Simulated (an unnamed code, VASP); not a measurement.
Two plane-wave programs on TaN

POSCAR

```
TaN
1.0
    2.9379988584      0.0110174957      0.0000000000
   -1.4594579980      2.5388728998      0.0000000000
    0.0000000000      0.0000000000      2.8830000000
Ta N
1 1
Direct
    0.3333333333      0.6666666667      0.5000000000
    0.0000000000      0.0000000000      0.0000000000
```

File INCAR.step1:

```
SYSTEM = TaN
  ALGO = Normal
  EDIFF = 1E-4
  ENCUT = 520
  GGA = PE
  ISMEAR = 0
  LASPH = .True.
  LCHARG = .False.
  LREAL = .False.
  LWAVE = .True.
  NBANDS = 15
  NELM = 80
  PREC = Accurate
  SIGMA = 0.15
```

File INCAR.step2:

```
SYSTEM = TaN
  ALGO = Normal
  EDIFF = 1E-7
  ENCUT = 520
  ISIF = 2
  ISMEAR = 0
  ISTART = 1
  LASPH = .True.
  LCHARG = .True.
  LELF = .True.
  LMIXTAU = .True.
  LREAL = .False.
  LVHAR = .True.
  LWAVE = .False.
  METAGGA = R2SCAN
  NBANDS = 15
  NELM = 80
  PREC = Accurate
  SIGMA = 0.15
```

KPOINTS

```
k-points
0
Gamma
  18 18 16
  0 0 0
```

Input for the unnamed code:

```yaml
crystal:
  lattice:
    - [2.9379988584, 0.0110174957, 0.0]
    - [-1.459457998, 2.5388728998, 0.0]
    - [0.0, 0.0, 2.883]
  atoms:
    - { symbol: Ta, position: [0.3333333333, 0.6666666667, 0.5] }
    - { symbol: "N", position: [0.0, 0.0, 0.0] }
basis:
  ecutwfc: 500
kpoints:
  mp_grid: { grid: [18, 18, 16] }
hamiltonian:
  xc: r2scan
scf:
  occupations: { method: gaussian, width: 0.15 }
output:
  forces: true
  stress: true
  eigenvalues: true
```

Change from the starting cell: strain +0.0075 x Voigt [0, 0, 0, 0, 0, 1], atoms carried along.

Alike in both runs: task single point; functional r2SCAN; k mesh 18 × 18 × 16; occupations gaussian, width 0.15 eV; no spin polarisation.

|  | VASP | unnamed code |
| --- | --- | --- |
| version | VASP 6.6.1 | unnamed code |
| potentials or method | VASP PAW PBE potentials, release 64 (Ta_pv, N) | scalar-relativistic, plane waves, PAW |
| plane-wave cutoff (eV) | 520 | 500 |
| valence electrons in the cell | 16 | 18 |

The unnamed code gave:

- gap on the k mesh at the Fermi level (eV): none
- pressure (GPa): -0.2
- traceless stress, the component that is largest in VASP (GPa): -1.74
- rms of the force components (eV/Å): 0.006

Problem. Estimate VASP's values.

Solution. gap on the k mesh at the Fermi level (eV): none; pressure (GPa): 1.4; traceless stress, the component that is largest in VASP (GPa): -1.74; rms of the force components (eV/Å): 0.006.

VASP's potentials were made for PBE, not for r2SCAN. Atom by atom the forces differ by 0.001 eV/Å (rms over components). A gap of «none» marks a metal or a gap that the smearing closes. VASP's potentials hold 16 valence electrons a cell and the unnamed code's 18, so a difference there can come from the potentials and not from the codes.

Neither program's run includes spin-orbit coupling.

Time and hardware:

- unnamed code: 34 s of wall time on 1 thread of an Intel Xeon 6975P-C (Granite Rapids), started by `dft run input.yaml --threads 1 --pin off --max-ram 2560MiB --backend cpu --events-out ev --progress --plain --runs-dir out`.

Each run was timed once on a shared host, so it is rough. A run may also have computed things that aren't shown. The unnamed code was a development build.
